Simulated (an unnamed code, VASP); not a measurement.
**BaZrO3: VASP beside the unnamed code**

File POSCAR:

```
BaZrO3
1.0
    4.2053517891      0.0000000000      0.0000000000
    0.0000000000      4.2053517891      0.0000000000
    0.0000000000      0.0000000000      4.1561491732
Ba Zr O
1 1 3
Direct
    0.0000000000      0.0000000000      0.0000000000
    0.5000000000      0.5000000000      0.5000000000
    0.0000000000      0.5000000000      0.5000000000
    0.5000000000      0.0000000000      0.5000000000
    0.5000000000      0.5000000000      0.0000000000
```

Contents of INCAR.step1:

```
PREC = Accurate
ENCUT = 520
ISMEAR = 0
SIGMA = 0.01
LREAL = False
LASPH = True
NELM = 60
NBANDS = 28
GGA = PE
ALGO = Normal
EDIFF = 1E-4
LWAVE = True
LCHARG = False
```

The input INCAR.step2:

```
PREC = Accurate
ENCUT = 520
EDIFF = 1E-6
ISMEAR = 0
SIGMA = 0.01
LREAL = False
LASPH = True
NELM = 60
ALGO = Normal
ISIF = 2
LWAVE = False
LCHARG = True
METAGGA = R2SCAN
LMIXTAU = True
LELF = True
LVHAR = True
NBANDS = 28
ISTART = 1
```

File KPOINTS:

```
Automatic mesh
0
Gamma
  6 6 6
```

Input for the unnamed code:

```yaml
crystal:
  lattice:
    - [4.2053517891, 0.0, 0.0]
    - [0.0, 4.2053517891, 0.0]
    - [0.0, 0.0, 4.1561491732]
  atoms:
    - { symbol: Ba, position: [0.0, 0.0, 0.0] }
    - { symbol: Zr, position: [0.5, 0.5, 0.5] }
    - { symbol: O, position: [0.0, 0.5, 0.5] }
    - { symbol: O, position: [0.5, 0.0, 0.5] }
    - { symbol: O, position: [0.5, 0.5, 0.0] }
kpoints:
  mp_grid: { grid: [6, 6, 6] }
  band_path:
    path: [[0.0, 0.0, 0.0], [0.0, 0.5, 0.0], [0.5, 0.5, 0.0], [0.5, 0.5, 0.5]]
    npoints: 1
hamiltonian:
  xc: r2scan
scf:
  occupations: { method: fixed }
  n_extra_bands: 5
output:
  forces: true
  stress: true
  eigenvalues: true
```

Change from the starting cell: uniaxial_z strain -1.2%.

Alike in both runs: task single point; functional r2SCAN; k mesh 6 × 6 × 6; no spin polarisation.

|  | VASP | unnamed code |
| --- | --- | --- |
| version | VASP 6.6.1 | unnamed code |
| potentials or method | VASP PAW PBE potentials, release 64 (Ba_sv, Zr_sv, O) | plane waves, PAW |
| plane-wave cutoff (eV) | 520 | 500 |
| occupations | gaussian, width 0.01 eV | fixed |
| valence electrons in the cell | 40 | 40 |

```tsv
	VASP	unnamed code	unnamed code less VASP
gap on the k mesh at the Fermi level (eV)	3.67	3.72	+0.055
pressure (GPa)	3.1	2.0	-1.08
traceless stress, the component that is largest in VASP (GPa)	2.01	1.96	-0.050
```

VASP's potentials were made for PBE, not for r2SCAN.

Neither program's run includes spin-orbit coupling.

How long it took:

|  | VASP | unnamed code |
| --- | --- | --- |
| wall time | not given | 2.3 s |
| run on | 1 core | 4 threads |
| processor | Intel Xeon Platinum 8488C (Sapphire Rapids) | Intel Xeon Platinum 8488C (Sapphire Rapids) |
| launch command | `mpirun -np 1 vasp_std > vasp.out` | `dft run input.yaml --threads 4 --pin off --max-ram 4608MiB --backend cpu --events-out ev --progress --plain --runs-dir out` |

Each time is that of a single run on a shared host, so it is rough. A run may also have computed things that aren't shown. The unnamed code was a development build.
